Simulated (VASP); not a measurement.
# Ge16H6N in VASP: notebook

The runs below take Ge16H6N through single point, with PBEsol.

Program: VASP 6.6.1. These are calculated values, not measurements. Logs are shortened: lines on timing, memory, paths and dates and some standing lists are left out, and cuts for length are marked.

### 1 The cell of the first run

The cell holds a slab with vacuum, 23 atoms: a = 8.004 Å, b = 8.004 Å, c = 19.635 Å, α = 90.00°, β = 90.00°, γ = 60.00°.

### 2 Single point, PBEsol, collinear spin, ferromagnetic start

INCAR reads:

```
PREC     = Accurate       # precision mode
ENCUT    = 520            # plane-wave cutoff, eV
EDIFF    = 1E-6           # SCF threshold, eV
ISMEAR   = -1             # smearing method
SIGMA    = 0.05           # smearing width, eV
LREAL    = Auto         
LASPH    = True           # aspherical terms in the spheres
NELM     = 150            # most SCF steps
ALGO     = Normal         # electronic algorithm
ISIF     = 2              # what is computed and relaxed
LWAVE    = False          # write WAVECAR
LCHARG   = True           # write CHGCAR
ISPIN    = 2              # spin polarisation
MAGMOM   = 0 0 0 0 0 0 0 0 0 0 0 0 0 0 0 0 0 0 0 0 0 0 1 # initial moments
LORBIT   = 11             # projections on sites
GGA      = PS             # functional
LELF     = True           # ELF
LVHAR    = True         
NBANDS   = 138            # bands
```

KPOINTS reads:

```
Automatic mesh
0
Gamma
  1 1 1
```

POSCAR reads:

```
Ge16H6N
1.0
    8.0044490000      0.0000000000      0.0000000000
    4.0022240000      6.9320560000      0.0000000000
    0.0000000000      0.0000000000     19.6347530000
H Ge N
6 16 1
Direct
    0.1666682242      0.1666605117      0.0509301034
    0.6666651634      0.1666605117      0.0509301034
    0.1666615317      0.6666708982      0.0509301034
    0.6666584709      0.6666708982      0.0509301034
    1.4807934291      0.0659544585      0.1234087335
    1.3999207813      0.0356315644      0.2283603975
    0.1666682242      0.1666605117      0.1298717636
    0.6666651634      0.1666605117      0.1298717636
    0.1666615317      0.6666708982      0.1298717636
    0.6666584709      0.6666708982      0.1298717636
   -0.1681160008      0.3335085579      0.1733202348
    0.3316404261      0.3355137350      0.1748736029
   -0.1677893204      0.8363752399      0.1734984902
    0.3307854177      0.8335477959      0.1743541159
   -0.1748718948      0.3426977509      0.2831459097
    0.3394701208      0.3344462307      0.2877805491
   -0.1680589793      0.8301433226      0.2897668231
    0.3414474571      0.8265657404      0.2869452954
    0.0075025555     -0.0155797934      0.3424030850
    0.5020119456     -0.0007068610      0.3472210728
    0.0014944985      0.5062278781      0.3460394944
    0.4972999961      0.4997940005      0.3473331190
    1.1645659168      0.2465358041      0.1874788035
```

Potentials or basis: VASP PAW PBE potentials, release 64 (H, Ge_d, N).

Run with:

```console
cat potpaw_PBE.64/H/POTCAR potpaw_PBE.64/Ge_d/POTCAR potpaw_PBE.64/N/POTCAR > POTCAR
mpirun -np 1 vasp_gam > vasp.out
```

OUTCAR:

```text
PREC = Accurate
   ENCUT = 520
   EDIFF = 1E-6
   ISMEAR = -1
   LREAL = Auto
   LASPH = True
   NELM = 150
   ISIF = 2
   ISPIN = 2
   LORBIT = 11
   GGA = PS

 ion  position               nearest neighbor table
   1  0.167  0.167  0.051-   7 1.55
   2  0.667  0.167  0.051-   8 1.55
   3  0.167  0.667  0.051-   9 1.55
   4  0.667  0.667  0.051-  10 1.55
   5  0.481  0.066  0.123-
   6  0.400  0.036  0.228-
   7  0.167  0.167  0.130-  23 1.30   1 1.55  14 2.47  11 2.47  12 2.48
   8  0.667  0.167  0.130-   2 1.55  13 2.44  11 2.45  12 2.48
   9  0.167  0.667  0.130-   3 1.55  14 2.46  12 2.46  13 2.47
  10  0.667  0.667  0.130-   4 1.55  11 2.46  13 2.48  14 2.49
  11  0.832  0.334  0.173-  15 2.16   8 2.45  10 2.46   7 2.47
  12  0.332  0.336  0.175-  23 1.82  16 2.22   9 2.46   7 2.48   8 2.48
  13  0.832  0.836  0.173-  17 2.28   8 2.44   9 2.47  10 2.48
  14  0.331  0.834  0.174-  18 2.21   9 2.46   7 2.47  10 2.49
  15  0.825  0.343  0.283-  11 2.16  22 2.60  21 2.66  19 2.74
  16  0.339  0.334  0.288-  12 2.22  22 2.53  20 2.60  21 2.61
  17  0.832  0.830  0.290-  13 2.28  21 2.50  19 2.51  20 2.55
  18  0.341  0.827  0.287-  14 2.21  22 2.56  19 2.56  20 2.60
  19  0.008  0.984  0.342-  17 2.51  18 2.56  15 2.74
  20  0.502  0.999  0.347-  17 2.55  18 2.60  16 2.60
  21  0.001  0.506  0.346-  17 2.50  16 2.61  15 2.66
  22  0.497  0.500  0.347-  16 2.53  18 2.56  15 2.60
  23  0.165  0.247  0.187-   7 1.30  12 1.82

  LATTYP: Found a hexagonal cell.
 ALAT       =     8.0044485965
 C/A-ratio  =     2.4529800852

  Lattice vectors:

 A1 = (  -4.0022240000,  -6.9320560000,   0.0000000000)
 A2 = (   8.0044490000,   0.0000000000,   0.0000000000)
 A3 = (   0.0000000000,   0.0000000000,  19.6347530000)

Analysis of symmetry for initial positions (statically):
=====================================================================
 Subroutine PRICEL returns:
 Original cell was already a primitive cell.

 Routine SETGRP: Setting up the symmetry group for a
 hexagonal supercell.

 Subroutine GETGRP returns: Found  1 space group operations
 (whereof  1 operations were pure point group operations)
 out of a pool of 24 trial point group operations.

The static configuration has the point symmetry C_1 .

Analysis of symmetry for dynamics (positions and initial velocities):
=====================================================================
 Subroutine PRICEL returns:
 Original cell was already a primitive cell.

 Routine SETGRP: Setting up the symmetry group for a
 hexagonal supercell.

 Subroutine GETGRP returns: Found  1 space group operations
[... 178 lines left out ...]
  ---------------------------------------------------
  free energy    TOTEN  =       -80.55364877 eV

  energy without entropy =      -80.47773175  energy(sigma->0) =      -80.51569026

 E-fermi :  -1.3946     XC(G=0):  -4.2876

 val. band max:       -1.4367045490   @ k =   0.0000   0.0000   0.0000
 cond. band min:      -1.3239579197   @ k =   0.0000   0.0000   0.0000
 fundamental gap:      0.1127466293
 Fermi energy:        -1.3946251020

 spin component 1

 k-point     1 :       0.0000    0.0000    0.0000
  band No.  band energies     occupation
      1     -28.6595      1.00000
      2     -27.1674      1.00000
      3     -27.0111      1.00000
      4     -26.7878      1.00000
      5     -26.7651      1.00000
      6     -26.3356      1.00000
[... 121 lines left out ...]
    128       0.8285      0.00000
    129       1.4284      0.00000
 Fermi energy:        -1.3946251020

 spin component 2

 k-point     1 :       0.0000    0.0000    0.0000
  band No.  band energies     occupation
      1     -28.6462      1.00000
      2     -27.1621      1.00000
      3     -27.0079      1.00000
      4     -26.7862      1.00000
      5     -26.7634      1.00000
      6     -26.3231      1.00000
[... 121 lines left out ...]
    128       0.8574      0.00000
    129       1.4617      0.00000
 [bands above 129 left out]

------------------------ aborting loop because EDIFF is reached ----------------------------------------

  FORCE on cell =-STRESS in cart. coord.  units (eV):
  Direction    XX          YY          ZZ          XY          YZ          ZX
  --------------------------------------------------------------------------------------
  -------------------------------------------------------------------------------------
  Total       18.5699621     20.8263244     66.3957768      8.0511939     25.2002929     15.7211302
  in kB       27.3088023     30.6269863     97.6409715     11.8400060     37.0593010     23.1193384
  external PRESSURE =      51.8589200 kB  Pullay stress =       0.0000000 kB

 VOLUME and BASIS-vectors are now :
 -----------------------------------------------------------------------------
  energy-cutoff  :      520.00
  volume of cell :     1089.48
      direct lattice vectors                 reciprocal lattice vectors
     8.004449000  0.000000000  0.000000000     0.124930523 -0.072128664  0.000000000
     4.002224000  6.932056000  0.000000000     0.000000000  0.144257346  0.000000000
     0.000000000  0.000000000 19.634753000     0.000000000  0.000000000  0.050930103

 POSITION                                       TOTAL-FORCE (eV/Angst)
 -----------------------------------------------------------------------------------
      2.00110      1.15530      1.00000        -0.028890      0.276820      0.217721
      6.00330      1.15530      1.00000         0.020313     -0.004269     -0.270877
      4.00220      4.62140      1.00000        -0.055146     -0.020865     -0.218043
      8.00440      4.62140      1.00000         0.016612     -0.066043     -0.289780
      4.11245      0.45720      2.42310         0.095157      0.029867      0.144196
      3.34375      0.24700      4.48380         0.148820     -0.440563      1.185339
[... 15 lines left out ...]
      5.98090      3.46460      6.81980         0.407566     -0.155054      0.141088
      2.30395      1.70900      3.68110         9.931131     20.202951     38.280854
 -----------------------------------------------------------------------------------
    total drift:                                0.003472     -0.003496     -0.001901

  FREE ENERGIE OF THE ION-ELECTRON SYSTEM (eV)
  ---------------------------------------------------
  free  energy   TOTEN  =       -80.5536487703 eV

  energy  without entropy=      -80.4777317489  energy(sigma->0) =      -80.51569026

 total charge

# of ion       s       p       d       tot
------------------------------------------
    1        0.524   0.013   0.000   0.537
    2        0.532   0.013   0.000   0.544
    3        0.528   0.013   0.000   0.541
    4        0.531   0.013   0.000   0.544
    5        0.473   0.009   0.000   0.482
    6        0.396   0.011   0.000   0.407
[... 15 lines left out ...]
   22        1.228   1.017   9.992  12.237
   23        1.392   2.786   0.000   4.178
--------------------------------------------------
tot         23.087  23.020 161.148 207.254

 magnetization (x)

# of ion       s       p       d       tot
------------------------------------------
    1        0.001   0.000   0.000   0.001
    2        0.000   0.000   0.000   0.000
    3        0.000   0.000   0.000   0.000
    4       -0.000   0.000   0.000  -0.000
    5       -0.002   0.000   0.000  -0.002
    6        0.009   0.000   0.000   0.009
[... 15 lines left out ...]
   22        0.006   0.130   0.002   0.138
   23       -0.000   0.021   0.000   0.021
--------------------------------------------------
tot          0.028   0.410   0.036   0.474
```

OSZICAR:

```text
N       E                     dE             d eps       ncg     rms          rms(c)
DAV:   1     0.351883332538E+04    0.35188E+04   -0.12389E+05   746   0.344E+03
DAV:   2     0.681248610782E+03   -0.28376E+04   -0.27659E+04   656   0.993E+02
[... 22 lines left out ...]
DAV:  25    -0.805536121252E+02   -0.60939E-04   -0.55598E-06   424   0.978E-03    0.113E-03
DAV:  26    -0.805536339808E+02   -0.21856E-04   -0.17609E-06   384   0.608E-03    0.610E-04
DAV:  27    -0.805536415978E+02   -0.76170E-05   -0.75117E-07   392   0.483E-03    0.369E-04
DAV:  28    -0.805536450413E+02   -0.34435E-05   -0.31920E-07   384   0.388E-03    0.300E-04
DAV:  29    -0.805536479096E+02   -0.28683E-05   -0.13495E-07   368   0.226E-03    0.211E-04
DAV:  30    -0.805536487703E+02   -0.86077E-06   -0.48417E-08   352   0.206E-03
   1 F= -.80553649E+02 E0= -.80515690E+02  d E =-.759170E-01  mag=     0.7892
```

stdout:

```text
POSCAR found type information on POSCAR H GeN
 POSCAR found :  3 types and      23 ions
 scaLAPACK will be used
 -----------------------------------------------------------------------------
|                                                                             |
|                                                                             |
|     You enforced a specific xc type in the INCAR file but a different       |
|     I HOPE YOU KNOW WHAT YOU ARE DOING!                                     |
|                                                                             |
 -----------------------------------------------------------------------------

 LDA part: xc-table for (Slater+PW92), standard interpolation
 POSCAR, INCAR and KPOINTS ok, starting setup
 FFT: planning ... GRIDC
 FFT: planning ... GRID_SOFT
 FFT: planning ... GRID
 WAVECAR not read
 entering main loop
```

Wall time 19 min (1 thread of Intel Xeon Platinum 8488C (Sapphire Rapids), shared host); peak memory 1.4 GiB.

What came out:

| Item | Value |
| --- | --- |
| Free energy | -80.5536 eV |
| Largest force | 47.631 eV/Å |
| Net moment | 0.79 μB per cell |
| Site moments | H +0.00, -0.00, +0.01 (each value once); Ge +0.01, -0.00, +0.00, +0.02, +0.09, +0.03, +0.14 (each value once); N +0.02 μB |
| Valence electrons inside the program's atomic spheres | H 0.54, 0.48, 0.41 (each value once); Ge 13.86, 12.48, 12.49, 12.46, 12.55, 12.64, 12.47, 12.53, 12.41, 12.40, 12.43, 12.42, 12.21, 12.24 (each value once); N 4.18 |

Forces in eV/Å, atoms in the order of the input:
```
H    -0.029   0.277   0.218
H     0.020  -0.004  -0.271
H    -0.055  -0.021  -0.218
H     0.017  -0.066  -0.290
H     0.095   0.030   0.144
H     0.149  -0.441   1.185
Ge  -11.826 -22.171 -40.463
Ge   -0.884  -0.433  -0.149
Ge    0.119  -0.044   0.677
Ge    0.376   0.625  -0.125
Ge   -1.246   0.664  -2.218
Ge    3.480   1.838  -1.047
Ge   -0.292  -0.494  -0.661
Ge   -0.441  -0.678  -2.891
Ge   -0.267   0.096   2.727
Ge    0.120  -0.422   2.189
Ge   -0.193   0.295  -0.368
Ge    0.089   0.629   1.353
Ge    0.430   0.411   1.191
Ge   -0.125   0.366  -0.352
Ge    0.125  -0.504   0.947
Ge    0.408  -0.155   0.141
N     9.931  20.203  38.281
```

Caveat: the k points lie up to 0.91 Å⁻¹ apart, too coarse for converged energies, forces and pressures; atoms lie so close that the PAW spheres overlap strongly, which falsifies energies and pressures; there is no dipole correction, which matters where the two faces differ; the PAW data sets were made with another functional, which shifts forces and pressure a little.

(Part 1 of 2 ends here.)
